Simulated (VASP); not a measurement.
**Bi2Te3: single point with LDA**

Crystal: Bi2Te3.

```
Bi Te
1.0
     2.19300    1.26613   10.16567
    -2.19300    1.26613   10.16567
     0.00000   -2.53226   10.16567
Bi Te
2 3
Direct
  0.39937 0.39937 0.39937
  0.60063 0.60063 0.60063
  0.00000 0.00000 0.00000
  0.21123 0.21123 0.21123
  0.78877 0.78877 0.78877
```

```json
{"Program": "VASP 6.6.1", "Task": "single point", "Functional": "LDA", "Potentials or basis": "VASP PAW LDA potentials, release 64 (Bi_d, Te)", "Cutoff": "500 eV", "k mesh": "8 × 8 × 8", "Occupations": "gaussian, width 0.01 eV", "Spin": "no spin polarisation"}
```

| Quantity | Value |
| --- | --- |
| Pressure | -1.1 GPa |
| Largest force | 0.034 eV/Å |
| Band gap on the k mesh | 0.20 eV |

Forces in eV/Å, atoms in the order of the input:
```
Bi   0.000  0.000 -0.019
Bi   0.000  0.000  0.019
Te   0.000  0.000  0.000
Te   0.000  0.000 -0.034
Te   0.000  0.000  0.034
```

Stress tensor (GPa, compression positive):
```
-1.09  0.00  0.00
 0.00 -1.09  0.00
 0.00  0.00 -1.16
```

Levels at points of the mesh, in eV from the valence-band top:
```tsv
k point	band 21	band 22	band 23	band 24	band 25	band 26	band 27	band 28
(0.00, 0.00, 0.00)	-1.68	-0.86	-0.86	0.00	0.20	0.68	0.68	1.87
(0.50, 0.00, 0.00)	-2.88	-2.28	-0.91	-0.52	0.56	1.17	2.76	2.78
(0.50, 0.50, 0.00)	-1.93	-1.82	-1.46	-0.93	0.97	1.43	2.07	2.67
(0.50, 0.50, 0.50)	-1.45	-1.11	-1.11	-0.40	0.70	1.11	1.11	1.67
```

It took 31 min on 1 thread of Oxide Virtual Turin-like Processor (shared host), peak memory 0.79 GiB.

Caveat: spin-orbit coupling is left out, which moves the levels of the heavy elements. A k mesh can miss the band edges.
